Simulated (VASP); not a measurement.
Runs of VASP 6.6.1 on NaAuF3. The structure is that of space group Pm-3m (No. 221), or close to it. The cells are those of the table. 

```csv
task,cell,gap on the mesh (eV),pressure (GPa)
relaxation of cell and atoms,"relaxed from a = 4.307 Å, 5 atoms",none,-0.1
single point,"a = 4.311 Å, 5 atoms",none,0.2
single point,"a = 4.339 Å, 5 atoms",none,(a)
single point,"a = 4.282 Å, 5 atoms",none,1.9
```

Alike in all rows: level LDA; potentials or basis VASP PAW LDA potentials, release 64 (Na_pv, Au, F); no spin polarisation; k mesh 4 × 4 × 4; cutoff (eV) 600; smearing fermi-dirac 0.05 eV.

**Question.** Fill in the values left out.

**Answer.** (a) -1.4.

Caveats: all runs use coarse meshes; spin-orbit coupling is left out, which moves the levels of the heavy elements; an odd number of electrons without spin polarisation forces a metal; a magnetic or distorted state may lie lower.

A k mesh can miss the band edges, and the runs leave out spin-orbit coupling on Au.

A gap of «none» marks levels without a gap at the run's occupations.

Wall-clock times with 5 atoms in the input: LDA single point (3 runs), 13 to 18 s each; LDA cell relaxation, 39 s. They ran on one MPI rank of Intel Xeon (Emerald Rapids) or Intel Xeon 8481C. The times give a sense of scale, and aren't a controlled comparison. The hosts were shared with other jobs, which can slow a run.
